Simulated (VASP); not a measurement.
# K (P-1) in VASP: notebook

Runs on K. Level: r2SCAN. Tasks: single point.

Program: VASP 6.6.1. These are calculated values, not measurements. Logs are shortened: lines on timing, memory, paths and dates and some standing lists are left out, and cuts for length are marked.

### 1 The cell of the first run

The typed cell holds 2 atoms: a = 4.414 Å, b = 4.419 Å, c = 8.576 Å, α = 104.77°, β = 104.49°, γ = 90.02°.

### 2 Single point, r2SCAN

The input, POSCAR:

```
K
1.0
    4.4144247520      0.0000000000      0.0000000000
   -0.0015065291      4.4190526552      0.0000000000
   -2.1457294154     -2.1873041691      8.0101231435
K
2
Direct
    0.3688105000      0.6209596000      0.7506401400
    0.6311895000      0.3790404000      0.2493598600
```

The input, INCAR.step1:

```
  PREC = Accurate
  ENCUT = 520
  ISMEAR = 0
  SIGMA = 0.1
  LREAL = False
  LASPH = True
  NELM = 60
  NBANDS = 16
  GGA = PE
  ALGO = Normal
  EDIFF = 1E-4
  LWAVE = True
  LCHARG = False
```

The input, INCAR.step2:

```
  PREC = Accurate
  ENCUT = 520
  EDIFF = 1E-7
  ISMEAR = 0
  SIGMA = 0.1
  LREAL = False
  LASPH = True
  NELM = 60
  ALGO = Normal
  ISIF = 2
  LWAVE = False
  LCHARG = False
  METAGGA = R2SCAN
  LMIXTAU = True
  NBANDS = 16
  ISTART = 1
```

The input, KPOINTS:

```
Automatic mesh
0
Gamma
  4 4 2
```

Potentials or basis: VASP PAW PBE potentials, release 64 (K_sv).

Launch:

```
$ cat potpaw_PBE.64/K_sv/POTCAR > POTCAR
$ cp INCAR.step1 INCAR
$ mpirun -np 1 vasp_std > vasp.out
$ cp INCAR.step2 INCAR
$ mpirun -np 1 vasp_std > vasp.out
```

OUTCAR:

```text
PREC = Accurate
   ENCUT = 520
   EDIFF = 1E-7
   ISMEAR = 0
   LREAL = False
   LASPH = True
   NELM = 60
   ISIF = 2
   METAGGA = R2SCAN
   ISTART = 1

 ion  position               nearest neighbor table
   1  0.369  0.621  0.751-
   2  0.631  0.379  0.249-

  LATTYP: Found a triclinic cell.
 ALAT       =    10.5923635311
 B/A-ratio  =     0.4167554049
 C/A-ratio  =     0.4171923385
 COS(alpha) =     0.0003409167
 COS(beta)  =     0.2109052743
 COS(gamma) =     0.6194708742

  Lattice vectors:

 A1 = (   6.5616606965,  -2.2317484861,  -8.0101231435)
 A2 = (   4.4144247520,   0.0000000000,   0.0000000000)
 A3 = (   0.0015065291,  -4.4190526552,   0.0000000000)

Analysis of symmetry for initial positions (statically):
=====================================================================
 Subroutine PRICEL returns:
 Original cell was already a primitive cell.

 Routine SETGRP: Setting up the symmetry group for a
 triclinic supercell.

 Subroutine GETGRP returns: Found  2 space group operations
 (whereof  2 operations were pure point group operations)
 out of a pool of  2 trial point group operations.

The static configuration has the point symmetry S_2 .

Analysis of symmetry for dynamics (positions and initial velocities):
=====================================================================
 Subroutine PRICEL returns:
 Original cell was already a primitive cell.

 Routine SETGRP: Setting up the symmetry group for a
 triclinic supercell.

 Subroutine GETGRP returns: Found  2 space group operations
 (whereof  2 operations were pure point group operations)
 out of a pool of  2 trial point group operations.

The dynamic configuration has the point symmetry S_2 .

 Subroutine INISYM returns: Found  2 space group operations
 (whereof  2 operations are pure point group operations),
 and found     1 'primitive' translations

----------------------------------------------------------------------------------------

                                     Primitive cell

  volume of cell :     156.2581

  direct lattice vectors                    reciprocal lattice vectors
     4.414424752  0.000000000  0.000000000     0.226530082  0.000077228  0.060703334
    -0.001506529  4.419052655  0.000000000     0.000000000  0.226292846  0.061793218
    -2.145729415 -2.187304169  8.010123143     0.000000000  0.000000000  0.124842026

  length of vectors
     4.414424752  4.419052912  8.576160389     0.234522448  0.234578033  0.124842026

  position of ions in fractional coordinates (direct lattice)
     0.368810500  0.620959600  0.750640140
     0.631189500  0.379040400  0.249359860

  ion indices of the primitive-cell ions
   primitive index   ion index
                 1           1
                 2           2

----------------------------------------------------------------------------------------

 KPOINTS: Automatic mesh

Automatic generation of k-mesh.
 Grid dimensions read from file:
 generate k-points for:    4    4    2

 Generating k-lattice:

  Cartesian coordinates                     Fractional coordinates (reciprocal lattice)
     0.056632520  0.000019307  0.015175834     0.250000000  0.000000000  0.000000000
     0.000000000  0.056573211  0.015448304     0.000000000  0.250000000  0.000000000
     0.000000000  0.000000000  0.062421013     0.000000000  0.000000000  0.500000000

  Length of vectors
     0.058630612  0.058644508  0.062421013

  Shift w.r.t. Gamma in fractional coordinates (k-lattice)
     0.000000000  0.000000000  0.000000000

 Subroutine IBZKPT returns following result:
 ===========================================

 Found     20 irreducible k-points:

 Following reciprocal coordinates:
            Coordinates               Weight
  0.000000  0.000000  0.000000      1.000000
  0.250000  0.000000  0.000000      2.000000
  0.500000  0.000000  0.000000      1.000000
  0.000000  0.250000  0.000000      2.000000
  0.250000  0.250000  0.000000      2.000000
  0.500000  0.250000  0.000000      2.000000
[... 12 lines left out ...]
  0.250000  0.500000  0.500000      2.000000
  0.500000  0.500000  0.500000      1.000000
   k-points           NKPTS =     20   k-points in BZ     NKDIM =     20   number of bands    NBANDS=     16
   number of dos      NEDOS =    301   number of ions     NIONS =      2
   total plane-waves  NPLWV =  82944
   dimension x,y,z NGX =    36 NGY =   36 NGZ =   64
   dimension x,y,z NGXF=    72 NGYF=   72 NGZF=  128
   ions per type =               2
   NGX,Y,Z   is equivalent  to a cutoff of  13.56, 13.54, 12.41 a.u.
   NGXF,Y,Z  is equivalent  to a cutoff of  27.11, 27.09, 24.81 a.u.
 SYSTEM =  unknown system
   PREC   = accura    normal or accurate (medium, high low for compatibility)
   ISTART =      1    job   : 0-new  1-cont  2-samecut
   ICHARG =      0    charge: 1-file 2-atom 10-const
   ISPIN  =      1    spin polarized calculation?
   LNONCOLLINEAR =      F non collinear calculations
   LSORBIT =      F    spin-orbit coupling
   LASPH  =      T    aspherical Exc in radial PAW
   ENCUT  =  520.0 eV  38.22 Ry    6.18 a.u.   8.21  8.22 15.95*2*pi/ulx,y,z
   NELM   =     60;   NELMIN=  2; NELMDL=  0     # of ELM steps
   EDIFF  = 0.1E-06   stopping-criterion for ELM
   LREAL  =      F    real-space projection
   EDIFFG = 0.1E-05   stopping-criterion for IOM
   NSW    =      0    number of steps for IOM
   IBRION =     -1    ionic relax: 0-MD 1-quasi-New 2-CG
   NFREE  =      0    steps in history (QN), initial steepest desc. (CG)
   ISIF   =      2    stress and relaxation
   ISYM   =      2    0-nonsym 1-usesym 2-fastsym
   POTIM  = 0.5000    time-step for ionic-motion
   TEBEG  =    0.0;   TEEND  =   0.0 temperature during run
   PSTRESS=    0.0 pullay stress
   NELECT =      18.0000    total number of electrons
   NUPDOWN=      -1.0000    fix difference up-down
   EMIN   =  10.00;   EMAX   =-10.00  energy-range for DOS
   EFERMI =   0.00;   METHOD = LEGACY
   ISMEAR =     0;   SIGMA  =   0.10  broadening in eV -4-tet -1-fermi 0-gaus
   EFERMI_NEDOS =   21; number of points for ismear=-14 and -15
   IALGO  =     38    algorithm
   IMIX   =      4    mixing-type and parameters
     AMIX     =   0.40;   BMIX     =  1.00
     AMIX_MAG =   1.60;   BMIX_MAG =  1.00
  volume/ion in A,a.u.               =      78.13       527.24
  Fermi-wavevector in a.u.,A,eV,Ry     =   0.796559  1.505279  8.632990  0.634507
  Thomas-Fermi vector in A             =   1.903106
   LORBIT       =      0    0 simple, 1 ext, 2 COOP (PROOUT), +10 PAW based schemes
   METAGGA = R2SCAN    functional components
   LHFCALC =     F    Hartree Fock is set to
   AEXX    =    0.0000 exact exchange contribution
   IVDW    =     0    specifies the selected vdW correction
   LEPSILON=     F    determine dielectric tensor
   LRPA    =     F    only Hartree local field effects (RPA)
 non-spin polarized calculation
 Gauss-broadening in eV      SIGMA  =   0.10
  energy-cutoff  :      520.00
  volume of cell :      156.26
 maximum number of plane-waves:      4220
 NGX is ok and might be reduce to    36
   NGX = 17   NGY = 17   NGZ = 31

 number of electron      18.0000000 magnetization

 Free energy of the ion-electron system (eV)
  ---------------------------------------------------
  ext. energy  EPLUGINS =         0.00000000
  ---------------------------------------------------
  free energy    TOTEN  =       -11.84509649 eV

  energy without entropy =      -11.83293885  energy(sigma->0) =      -11.83901767

 E-fermi :  -0.0087     XC(G=0):  -5.7521

 val. band max:       -0.0615144786   @ k =   0.5000   0.0000   0.5000
 cond. band min:       0.0967625894   @ k =   0.2500   0.2500   0.5000
 fundamental gap:      0.1582770680
 Fermi energy:        -0.0086903029

 k-point     1 :       0.0000    0.0000    0.0000
  band No.  band energies     occupation
      1     -33.9846      2.00000
      2     -33.9808      2.00000
      3     -16.7234      2.00000
      4     -16.6568      2.00000
      5     -16.6561      2.00000
      6     -16.6536      2.00000
[... 8 lines left out ...]
     15       5.1303      0.00000
     16       5.1498      0.00000

 k-point     2 :       0.2500    0.0000    0.0000
  band No.  band energies     occupation
      1     -33.9827      2.00000
      2     -33.9797      2.00000
      3     -16.7138      2.00000
      4     -16.6903      2.00000
      5     -16.6838      2.00000
      6     -16.6557      2.00000
[... 8 lines left out ...]
     15       4.3580      0.00000
     16       5.0580      0.00000

 k-point     3 :       0.5000    0.0000    0.0000
  band No.  band energies     occupation
      1     -33.9806      2.00000
      2     -33.9788      2.00000
      3     -16.7243      2.00000
      4     -16.7207      2.00000
      5     -16.6933      2.00000
      6     -16.6625      2.00000
[... 8 lines left out ...]
     15       4.2429      0.00000
     16       4.8473      0.00000

 k-point     4 :       0.0000    0.2500    0.0000
  band No.  band energies     occupation
      1     -33.9827      2.00000
      2     -33.9797      2.00000
      3     -16.7148      2.00000
      4     -16.6905      2.00000
      5     -16.6829      2.00000
      6     -16.6553      2.00000
[... 8 lines left out ...]
     15       4.3439      0.00000
     16       5.0810      0.00000

 k-point     5 :       0.2500    0.2500    0.0000
  band No.  band energies     occupation
      1     -33.9807      2.00000
      2     -33.9788      2.00000
      3     -16.7041      2.00000
      4     -16.6909      2.00000
      5     -16.6863      2.00000
      6     -16.6811      2.00000
[... 8 lines left out ...]
     15       3.5923      0.00000
     16       4.4164      0.00000

 k-point     6 :       0.5000    0.2500    0.0000
  band No.  band energies     occupation
      1     -33.9789      2.00000
      2     -33.9776      2.00000
      3     -16.7204      2.00000
      4     -16.7161      2.00000
      5     -16.6905      2.00000
      6     -16.6848      2.00000
[... 8 lines left out ...]
     15       3.7195      0.00000
     16       3.9858      0.00000

 k-point     7 :      -0.2500    0.2500   -0.0000
  band No.  band energies     occupation
      1     -33.9811      2.00000
      2     -33.9784      2.00000
      3     -16.7096      2.00000
      4     -16.6877      2.00000
      5     -16.6845      2.00000
      6     -16.6838      2.00000
[... 8 lines left out ...]
     15       3.2313      0.00000
     16       4.5452      0.00000

 k-point     8 :       0.0000    0.5000    0.0000
  band No.  band energies     occupation
      1     -33.9807      2.00000
      2     -33.9788      2.00000
      3     -16.7237      2.00000
      4     -16.7226      2.00000
      5     -16.6923      2.00000
      6     -16.6615      2.00000
[... 8 lines left out ...]
     15       4.1702      0.00000
     16       4.8689      0.00000

 k-point     9 :       0.2500    0.5000    0.0000
  band No.  band energies     occupation
      1     -33.9790      2.00000
      2     -33.9776      2.00000
      3     -16.7205      2.00000
      4     -16.7165      2.00000
      5     -16.6896      2.00000
      6     -16.6846      2.00000
[... 8 lines left out ...]
     15       3.6848      0.00000
     16       4.0473      0.00000
[... 96 lines left out ...]
 k-point    15 :       0.2500    0.2500    0.5000
  band No.  band energies     occupation
      1     -33.9807      2.00000
      2     -33.9788      2.00000
      3     -16.7036      2.00000
      4     -16.6913      2.00000
      5     -16.6866      2.00000
      6     -16.6809      2.00000
[... 8 lines left out ...]
     15       3.6022      0.00000
     16       4.4037      0.00000

 k-point    16 :       0.5000    0.2500    0.5000
  band No.  band energies     occupation
      1     -33.9790      2.00000
      2     -33.9776      2.00000
      3     -16.7205      2.00000
      4     -16.7169      2.00000
      5     -16.6903      2.00000
      6     -16.6848      2.00000
[... 8 lines left out ...]
     15       3.7305      0.00000
     16       4.0341      0.00000

 k-point    17 :      -0.2500    0.2500    0.5000
  band No.  band energies     occupation
      1     -33.9798      2.00000
      2     -33.9797      2.00000
      3     -16.6965      2.00000
      4     -16.6936      2.00000
      5     -16.6836      2.00000
      6     -16.6827      2.00000
[... 8 lines left out ...]
     15       3.9392      0.00000
     16       4.0109      0.00000

 k-point    18 :       0.0000    0.5000    0.5000
  band No.  band energies     occupation
      1     -33.9806      2.00000
      2     -33.9789      2.00000
      3     -16.7243      2.00000
      4     -16.7205      2.00000
      5     -16.6922      2.00000
      6     -16.6631      2.00000
[... 8 lines left out ...]
     15       4.1978      0.00000
     16       4.8594      0.00000

 k-point    19 :       0.2500    0.5000    0.5000
  band No.  band energies     occupation
      1     -33.9789      2.00000
      2     -33.9777      2.00000
      3     -16.7205      2.00000
      4     -16.7157      2.00000
      5     -16.6897      2.00000
      6     -16.6850      2.00000
[... 8 lines left out ...]
     15       3.6941      0.00000
     16       4.0429      0.00000

 k-point    20 :       0.5000    0.5000    0.5000
  band No.  band energies     occupation
      1     -33.9769      2.00000
      2     -33.9767      2.00000
      3     -16.7171      2.00000
      4     -16.7151      2.00000
      5     -16.7118      2.00000
      6     -16.7108      2.00000
[... 8 lines left out ...]
     15       2.9262      0.00000
     16       3.0477      0.00000

------------------------ aborting loop because EDIFF is reached ----------------------------------------

  FORCE on cell =-STRESS in cart. coord.  units (eV):
  Direction    XX          YY          ZZ          XY          YZ          ZX
  --------------------------------------------------------------------------------------
  -------------------------------------------------------------------------------------
  Total        0.1462652      0.1591733     -0.2014727     -0.1100687      0.0840330      0.1232540
  in kB        1.4997164      1.6320680     -2.0657815     -1.1285785      0.8616248      1.2637728
  external PRESSURE =       0.3553343 kB  Pullay stress =       0.0000000 kB

 VOLUME and BASIS-vectors are now :
 -----------------------------------------------------------------------------
  energy-cutoff  :      520.00
  volume of cell :      156.26
      direct lattice vectors                 reciprocal lattice vectors
     4.414424752  0.000000000  0.000000000     0.226530082  0.000077228  0.060703334
    -0.001506529  4.419052655  0.000000000     0.000000000  0.226292846  0.061793218
    -2.145729415 -2.187304169  8.010123143     0.000000000  0.000000000  0.124842026

 POSITION                                       TOTAL-FORCE (eV/Angst)
 -----------------------------------------------------------------------------------
      0.01648      1.10217      6.01272        -0.002233      0.000939     -0.004248
      2.25071      1.12957      1.99740         0.002233     -0.000939      0.004248
 -----------------------------------------------------------------------------------
    total drift:                               -0.000000     -0.000000      0.000000

  FREE ENERGIE OF THE ION-ELECTRON SYSTEM (eV)
  ---------------------------------------------------
  free  energy   TOTEN  =       -11.8450964880 eV

  energy  without entropy=      -11.8329388497  energy(sigma->0) =      -11.83901767
```

Wall time 4.2 min (1 thread of Intel Xeon Platinum 8488C (Sapphire Rapids), shared host); peak memory 0.31 GiB.

What came out:

* Free energy: -11.8451 eV
* Pressure: 0.0 GPa
* Largest force: 0.005 eV/Å
* Band gap on the k mesh: zero (band 9 reaches 1.20 eV, above the bottom of band 10 at -1.69 eV)

Forces on the atoms (eV/Å):
```
K   -0.002  0.001 -0.004
K    0.002 -0.001  0.004
```

Caveat: the k points lie up to 0.39 Å⁻¹ apart; the PAW data sets were made with another functional, which shifts forces and pressure a little.

### 3 Single point, r2SCAN

POSCAR is that of step 2.

The input, INCAR.step1:

```
SYSTEM = K
PREC = Accurate ; ENCUT = 520
ISMEAR = 0 ; SIGMA = 0.1
LREAL = .FALSE. ; LASPH = .TRUE.
NELM = 60 ; NBANDS = 16
GGA = PE ; ALGO = Normal
EDIFF = 1E-4 ; LWAVE = .TRUE.
LCHARG = .FALSE.
```

The input, INCAR.step2:

```
SYSTEM = K
PREC = Accurate ; ENCUT = 520
EDIFF = 1E-7 ; ISMEAR = 0
SIGMA = 0.1 ; LREAL = .FALSE.
LASPH = .TRUE. ; NELM = 60
ALGO = Normal ; ISIF = 2
LWAVE = .FALSE. ; LCHARG = .FALSE.
METAGGA = R2SCAN ; LMIXTAU = .TRUE.
NBANDS = 16 ; ISTART = 1
```

The input, KPOINTS:

```
regular mesh
0
G
  4 4 2
  0 0 0
```

Potentials or basis: VASP PAW PBE potentials, release 64 (K_sv).

Launch:

```
$ cat potpaw_PBE.64/K_sv/POTCAR > POTCAR
$ cp INCAR.step1 INCAR
$ mpirun -np 1 vasp_std > vasp.out
$ cp INCAR.step2 INCAR
$ mpirun -np 1 vasp_std > vasp.out
```

OUTCAR:

```text
SYSTEM = K
   PREC = Accurate
   ENCUT = 520
   EDIFF = 1E-7
   ISMEAR = 0
   LREAL = .FALSE.
   LASPH = .TRUE.
   NELM = 60
   ISIF = 2
   METAGGA = R2SCAN
   ISTART = 1

 ion  position               nearest neighbor table
   1  0.369  0.621  0.751-
   2  0.631  0.379  0.249-

  LATTYP: Found a triclinic cell.
 ALAT       =    10.5923635311
 B/A-ratio  =     0.4167554049
[... 556 lines left out ...]
      6     -16.7108      2.00000
[... 8 lines left out ...]
     15       2.9262      0.00000
     16       3.0477      0.00000

------------------------ aborting loop because EDIFF is reached ----------------------------------------

  FORCE on cell =-STRESS in cart. coord.  units (eV):
  Direction    XX          YY          ZZ          XY          YZ          ZX
  --------------------------------------------------------------------------------------
  -------------------------------------------------------------------------------------
  Total        0.1462652      0.1591733     -0.2014727     -0.1100687      0.0840330      0.1232540
  in kB        1.4997164      1.6320680     -2.0657815     -1.1285785      0.8616248      1.2637728
  external PRESSURE =       0.3553343 kB  Pullay stress =       0.0000000 kB

 VOLUME and BASIS-vectors are now :
 -----------------------------------------------------------------------------
  energy-cutoff  :      520.00
  volume of cell :      156.26
      direct lattice vectors                 reciprocal lattice vectors
     4.414424752  0.000000000  0.000000000     0.226530082  0.000077228  0.060703334
    -0.001506529  4.419052655  0.000000000     0.000000000  0.226292846  0.061793218
    -2.145729415 -2.187304169  8.010123143     0.000000000  0.000000000  0.124842026

 POSITION                                       TOTAL-FORCE (eV/Angst)
 -----------------------------------------------------------------------------------
      0.01648      1.10217      6.01272        -0.002233      0.000939     -0.004248
      2.25071      1.12957      1.99740         0.002233     -0.000939      0.004248
 -----------------------------------------------------------------------------------
    total drift:                               -0.000000     -0.000000      0.000000

  FREE ENERGIE OF THE ION-ELECTRON SYSTEM (eV)
  ---------------------------------------------------
  free  energy   TOTEN  =       -11.8450964880 eV

  energy  without entropy=      -11.8329388497  energy(sigma->0) =      -11.83901767
```

It took 3.4 min on 1 thread of Intel Xeon Platinum 8488C (Sapphire Rapids), shared host; peak memory 0.31 GiB.

What came out:

```yaml
Free_energy: -11.8451 eV
Pressure: 0.0 GPa
Largest_force: 0.005 eV/Å
Band_gap_on_the_k_mesh: zero (band 9 reaches 1.20 eV, above the bottom of band 10 at -1.69 eV)
```

Forces on the atoms (eV/Å):
```
K   -0.002  0.001 -0.004
K    0.002 -0.001  0.004
```

Caveat: the k points lie up to 0.39 Å⁻¹ apart; the PAW data sets were made with another functional, which shifts forces and pressure a little.
